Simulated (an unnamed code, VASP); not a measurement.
**One calculation of Sn5GeSe6, two programs**

```
CELL_PARAMETERS angstrom
4.26513 0.00000 0.00000
-2.13257 3.69371 0.00000
0.00000 0.00000 20.89479
ATOMIC_POSITIONS crystal
Sn 0.33333 0.66667 0.83333
Sn 0.66667 0.33333 0.66667
Sn 0.33333 0.66667 0.33333
Sn 0.66667 0.33333 0.16667
Sn 0.00000 0.00000 0.00000
Ge 0.00000 0.00000 0.50000
Se 0.00000 0.00000 0.75000
Se 0.33333 0.66667 0.58333
Se 0.66667 0.33333 0.41667
Se 0.00000 0.00000 0.25000
Se 0.33333 0.66667 0.08333
Se 0.66667 0.33333 0.91667
```

Alike in both runs: task relaxation of cell and atoms; functional PBE; k mesh 6 × 6 × 1; occupations gaussian, width 0.1 eV; no spin polarisation.

```csv
,VASP,unnamed code
version,VASP 6.6.1,unnamed code
potentials or method,"VASP PAW PBE potentials, release 64 (Sn_d, Ge_d, Se)","scalar-relativistic, plane waves, PAW"
plane-wave cutoff (eV),500,420
valence electrons in the cell,120,180
```

The unnamed code gave:

| Property | Result |
| --- | --- |
| gap on the k mesh at the Fermi level, each at its own relaxed structure (eV) | 0.43 |
| relaxed volume (Å³/atom) | 26.79 |
| relaxed length of the cell vector where the two differ most in proportion (Å) | 4.224 |

Which values does VASP return?

gap on the k mesh at the Fermi level, each at its own relaxed structure (eV): 0.43; relaxed volume (Å³/atom): 26.82; relaxed length of the cell vector where the two differ most in proportion (Å): 4.226.

VASP's potentials hold 120 valence electrons a cell and the unnamed code's 180, so a difference there can come from the potentials and not from the codes.

How long it took:

|  | VASP | unnamed code |
| --- | --- | --- |
| wall time | not given | 155 s |
| run on | 1 core | 1 thread |
| processor | Intel Xeon 6975P-C (Granite Rapids) | Intel Xeon at 2.5 GHz (Skylake/Cascade Lake) |
| launch command | `mpirun -np 1 vasp_std > vasp.out` | `dft run input.yaml --threads 1 --pin off --max-ram 2560MiB --backend cpu --events-out ev --progress --plain --runs-dir out` |

Each time is that of a single run on a shared host, so it is rough. The unnamed code's time covers its whole relaxation, of 5 steps. The unnamed code was a development build. These times show the scale of the cost.
